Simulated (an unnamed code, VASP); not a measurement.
One calculation of AlN, two programs

```xyz
2
Lattice="0.0656 2.0018 2.0018 2.0018 0.0656 2.0018 2.0018 2.0018 0.0656" Properties=species:S:1:pos:R:3 pbc="T T T"
Al    0.0000    0.0000    0.0000
N     2.0346    2.0346    2.0346
```

Alike in both runs: task single point; functional PBEsol; k mesh 8 × 8 × 8; occupations fermi-dirac, width 0.02 eV; no spin polarisation.

|  | VASP | unnamed code |
| --- | --- | --- |
| version | VASP 6.6.1 | unnamed code |
| potentials or method | VASP PAW PBE potentials, release 64 (Al, N), cutoff 600 eV | plane waves, PAW |
| valence electrons in the cell | 8 | 8 |

VASP gave:

- pressure (GPa): 25.1
- traceless stress, the component that is largest in VASP (GPa): -12.14

Problem. Estimate the unnamed code's values.

Solution. Pressure (GPa): 25.3; traceless stress, the component that is largest in VASP (GPa): -12.12.

VASP's potentials were made for PBE, not for PBEsol.
